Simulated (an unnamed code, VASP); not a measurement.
# Two plane-wave programs on ZnS

```
Zn S
1.0
     2.72156   -2.72156    0.00000
     2.72156    0.00000   -2.72156
     6.35032    5.44313    4.53594
Zn S
3 3
Direct
  0.33333 0.18054 0.45837
  0.66667 0.62499 0.12503
  0.00000 0.73610 0.79170
  0.66667 0.37499 0.87503
  0.00000 0.81943 0.54170
  0.33333 0.26388 0.20837
```

Alike in both runs: task single point; functional PBE; k mesh 8 × 8 × 3; occupations gaussian, width 0.05 eV; no spin polarisation.

|  | VASP | unnamed code |
| --- | --- | --- |
| version | VASP 6.6.1 | unnamed code |
| potentials or method | VASP PAW PBE potentials, release 64 (Zn, S) | scalar-relativistic, plane waves, PAW |
| plane-wave cutoff (eV) | 520 | 420 |
| valence electrons in the cell | 54 | 54 |

```csv
,VASP,unnamed code,unnamed code less VASP
gap on the k mesh at the Fermi level (eV),1.47,1.47,-0.003
least direct gap on the mesh (eV),1.47,1.47,-0.003
pressure (GPa),-0.5,-0.6,-0.13
"traceless stress, the component that is largest in VASP (GPa)",-2.38,-2.38,-0.005
rms of the force components (eV/Å),0.217,0.216,-0.0014
```

Atom by atom the forces differ by 0.004 eV/Å (rms over components).

Run times:

|  | VASP | unnamed code |
| --- | --- | --- |
| wall time | not given | 15 s |
| run on | 1 core | 2 threads |
| processor | Intel Xeon 6975P-C (Granite Rapids) | Arm Neoverse V2 |
| launch command | `mpirun -np 1 vasp_std > vasp.out` | `dft run input.yaml --threads 2 --pin off --max-ram 5120MiB --backend cpu --events-out ev --progress --plain --runs-dir out` |

Each time is that of a single run on a host shared with other jobs, which can slow it. A run may also have computed things that aren't shown. The unnamed code was a development build. These times show the scale of the cost.
